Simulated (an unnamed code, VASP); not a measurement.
Two plane-wave programs on TiAl3

INCAR

```
SYSTEM = TiAl3
  PREC = Accurate
  ENCUT = 520
  EDIFF = 1E-6
  ISMEAR = 0
  SIGMA = 0.15
  LREAL = .False.
  LASPH = .True.
  NELM = 100
  ALGO = Fast
  ISIF = 2
  LWAVE = .False.
  LCHARG = .False.
  GGA = PE
  NBANDS = 18
```

KPOINTS

```
regular mesh
0
Gamma
  18 18 18
  0 0 0
```

File POSCAR:

```
TiAl3
1.0
   -1.9226734292      1.9226734292      4.3114047966
    1.9226734292     -1.9226734292      4.3114047966
    1.9226734292      1.9226734292     -4.3114047966
Ti Al
1 3
Direct
    0.0000000000      0.0000000000      0.0000000000
    0.5101475046      0.5101475046      0.0000000000
    0.7500000000      0.2500000000      0.5000000000
    0.2500000000      0.7500000000      0.5000000000
```

Input for the unnamed code:

```yaml
crystal:
  lattice:
    - [-1.9226734292, 1.9226734292, 4.3114047966]
    - [1.9226734292, -1.9226734292, 4.3114047966]
    - [1.9226734292, 1.9226734292, -4.3114047966]
  atoms:
    - { symbol: Ti, position: [0.0, 0.0, 0.0] }
    - { symbol: Al, position: [0.5101475046, 0.5101475046, 0.0] }
    - { symbol: Al, position: [0.75, 0.25, 0.5] }
    - { symbol: Al, position: [0.25, 0.75, 0.5] }
basis:
  ecutwfc: 420
kpoints:
  mp_grid: { grid: [18, 18, 18] }
hamiltonian:
  xc: pbe
scf:
  occupations: { method: gaussian, width: 0.15 }
output:
  forces: true
  stress: true
  eigenvalues: true
```

Alike in both runs: task single point; functional PBE; k mesh 18 × 18 × 18; occupations gaussian, width 0.15 eV; no spin polarisation.

|  | VASP | unnamed code |
| --- | --- | --- |
| version | VASP 6.6.1 | unnamed code |
| potentials or method | VASP PAW PBE potentials, release 64 (Ti_sv, Al) | scalar-relativistic, plane waves, PAW |
| plane-wave cutoff (eV) | 520 | 420 |
| valence electrons in the cell | 21 | 21 |

|  | VASP | unnamed code | unnamed code less VASP |
| --- | --- | --- | --- |
| gap on the k mesh at the Fermi level (eV) | none | none | - |
| pressure (GPa) | 0.1 | 0.1 | +0.03 |
| rms of the force components (eV/Å) | 0.123 | 0.123 | +0.0001 |

Atom by atom the forces differ by 0.000 eV/Å (rms over components). A gap of «none» marks a metal or a gap that the smearing closes.

Time and hardware:

- unnamed code: 90 s of wall time on 1 thread of an Intel Xeon at 2.5 GHz (Skylake/Cascade Lake), started by `dft run input.yaml --threads 1 --pin off --max-ram 2560MiB --backend cpu --events-out ev --progress --plain --runs-dir out`.

Each run was timed once on a host shared with other jobs, which can slow it. A run may also have computed things that aren't shown. The unnamed code was a development build.
